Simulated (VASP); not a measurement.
Ta2B2O:

```
Ta B O
1.0
    -2.29683    2.29683    3.38264
     2.29683   -2.29683    3.38264
     2.29683    2.29683   -3.38264
Ta B O
2 2 1
Direct
  0.29766 0.29766 0.00000
  0.70234 0.70234 0.00000
  0.75000 0.25000 0.50000
  0.25000 0.75000 0.50000
  0.00000 0.00000 0.00000
```

The cell was generated, and may not be a known phase.

| Property | Result |
| --- | --- |
| Program | VASP 6.6.1 |
| Task | relaxation of cell and atoms |
| Functional | PBE |
| Potentials or basis | VASP PAW PBE potentials, release 64 (Ta_pv, B, O) |
| Cutoff | 600 eV |
| k mesh | 4 × 4 × 4 |
| Occupations | gaussian, width 0.15 eV |
| Spin | no spin polarisation |

At the start: pressure -3.4 GPa; volume 14.28 Å³/atom.

**Question.** How do energy, volume and symmetry change on relaxing?

**Answer.** Over 14 steps the energy falls by 918.3 meV/atom and the volume is 18.09 Å³/atom (+26.7 %); space group I4/mmm (No. 139, to 0.1 Å) before and after.

Step by step:
| step | energy change (eV) | largest force (eV/Å) | pressure (GPa) | volume (Å³) |
| --- | --- | --- | --- | --- |
| 1 | 0.0000 | 4.4831 | -3.37 | 71.38 |
| 2 | -0.8386 | 0.8572 | 20.43 | 68.31 |
| 3 | -0.8908 | 0.7351 | 14.21 | 68.90 |
| 4 | -1.7245 | 0.0803 | 1.50 | 79.26 |
| 5 | -1.8849 | 1.1082 | -4.18 | 87.40 |
| 6 | -2.3022 | 0.0618 | -7.92 | 91.33 |
| 7 | -2.9228 | 0.9055 | -15.79 | 102.97 |
| 8 | -3.7839 | 1.0321 | -12.60 | 99.64 |
| 9 | -4.3377 | 1.2210 | -8.21 | 95.76 |
| 10 | -4.2452 | 1.9648 | 3.37 | 87.14 |
| 11 | -4.5143 | 1.4737 | -3.98 | 92.47 |
| 12 | -4.5173 | 1.5028 | -3.59 | 92.17 |
| 13 | -4.5885 | 0.2628 | 0.71 | 90.14 |
| 14 | -4.5914 | 0.0553 | -0.05 | 90.46 |

Final structure:
```
Ta B O
1.0
    -2.11724    2.11724    5.04519
     2.11724   -2.11724    5.04519
     2.11724    2.11724   -5.04519
Ta B O
2 2 1
Cartesian
  0.0000 0.0000 1.8892
  0.0000 0.0000 8.2012
  0.0000 2.1172 2.5226
  2.1172 0.0000 2.5226
  0.0000 0.0000 0.0000
```

Caveat: the k points lie up to 0.40 Å⁻¹ apart in the final cell; the volume moved by over 15 % at a fixed basis, so the end points are rough; the relaxation stopped at a loose force limit of 0.08 eV/Å, so its end isn't a converged minimum.

Timing: the PBE cell relaxation behind this (5 atoms in its input) needed 7.7 min of wall time on one MPI rank of Intel Xeon 8481C. The command was `mpirun -np 1 vasp_std > vasp.out`. The host was shared with other jobs, which can slow a run.
